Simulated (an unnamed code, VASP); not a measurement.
**One calculation of MoS, two programs**

```
Mo S
1.0
     3.74179    0.00000    0.00000
    -1.87089    3.24048    0.00000
     0.00000    0.00000    5.21063
Mo S
2 2
Cartesian
  0.0000 0.0000 0.0000
  0.0000 0.0000 2.6053
  0.0000 2.1603 1.3027
  1.8709 1.0802 3.9080
```

Alike in both runs: task single point; functional PBE; k mesh 10 × 10 × 6; occupations gaussian, width 0.05 eV; collinear spin.

|  | VASP | unnamed code |
| --- | --- | --- |
| version | VASP 6.6.1 | unnamed code |
| potentials or method | VASP PAW PBE potentials, release 64 (Mo_sv, S) | scalar-relativistic, plane waves, PAW |
| plane-wave cutoff (eV) | 520 | 420 |
| valence electrons in the cell | 40 | 40 |

The unnamed code gave:

```
gap on the k mesh at the Fermi level (eV)                     : none
pressure (GPa)                                                : 0.0
traceless stress, the component that is largest in VASP (GPa) : 0.03
net moment per atom (μB)                                      : 0.00
```

Task: What did VASP give for the same quantities?

Result: gap on the k mesh at the Fermi level (eV): none; pressure (GPa): 0.1; traceless stress, the component that is largest in VASP (GPa): 0.10; net moment per atom (μB): 0.00.

A gap of «none» marks a metal or a gap that the smearing closes. The unnamed code's warnings: seeded moment not kept, stability check not made.

Run times:

|  | VASP | unnamed code |
| --- | --- | --- |
| wall time | not given | 39 s |
| run on | 1 core | 2 threads |
| processor | Intel Xeon Platinum 8559C (Emerald Rapids) | Arm Neoverse V1 |
| launch command | `mpirun -np 1 vasp_std > vasp.out` | `dft run input.yaml --threads 2 --pin off --max-ram 2662MiB --backend cpu --events-out ev --progress --plain --runs-dir out` |

Each run was timed once on a host shared with other jobs, which can slow it. A run may also have computed things that aren't shown. The unnamed code was a development build. These times show the scale of the cost.
